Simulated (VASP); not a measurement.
Wanted: the native input for a VASP 6.6.1 run.

```yaml
Task: single point
Functional: PBE
Potentials_or_basis: VASP PAW PBE potentials, release 64 (Tl_d)
Cutoff: 520 eV
k_mesh: 20 × 20 × 20
Occupations: fermi-dirac, width 0.0612256 eV
Spin: no spin polarisation
Dipole_correction: no
Further_INCAR_settings: ALGO = Normal; EDIFF = 1e-06; NBANDS = 12
```

The structure of Tl lies in POSCAR:

```
Tl
1.0
   -1.9481780484      1.9481780484      1.9481780484
    1.9481780484     -1.9481780484      1.9481780484
    1.9481780484      1.9481780484     -1.9481780484
Tl
1
Direct
    0.0000000000      0.0000000000      0.0000000000
```

This isn't the form of Tl at room conditions, which is hcp.

One way to write it, as run:

INCAR

```
SYSTEM = Tl
PREC     = Accurate       ! precision mode
ENCUT    = 520            ! plane-wave cutoff, eV
EDIFF    = 1E-6           ! SCF threshold, eV
ISMEAR   = -1             ! smearing method
SIGMA    = 0.06122561905347299 ! smearing width, eV
LREAL    = .FALSE.        ! projectors in reciprocal space
LASPH    = .TRUE.         ! aspherical terms in the spheres
NELM     = 80             ! most SCF steps
ALGO     = Normal         ! electronic algorithm
ISIF     = 2              ! what is computed and relaxed
LWAVE    = .FALSE.        ! write WAVECAR
LCHARG   = .FALSE.        ! write CHGCAR
GGA      = PE             ! functional
NBANDS   = 12             ! bands
```

KPOINTS

```
Automatic mesh
0
G
  20 20 20
  0 0 0
```

Potentials or basis: VASP PAW PBE potentials, release 64 (Tl_d).

Run with:

```sh
$ cat potpaw_PBE.64/Tl_d/POTCAR > POTCAR
$ mpirun -np 1 vasp_std > vasp.out
```

Results of the run:

The pressure is 1.8 GPa and the band gap on the k mesh is zero (an odd number of electrons rules out a gap without spin polarisation).

Caveat: spin-orbit coupling is left out, which moves the levels of the heavy elements.

Wall time 57 s on 1 thread of Intel(R) Xeon(R) Platinum 8259CL CPU @ 2.50GHz (Skylake/Cascade Lake), on a shared host, peak memory 0.22 GiB.
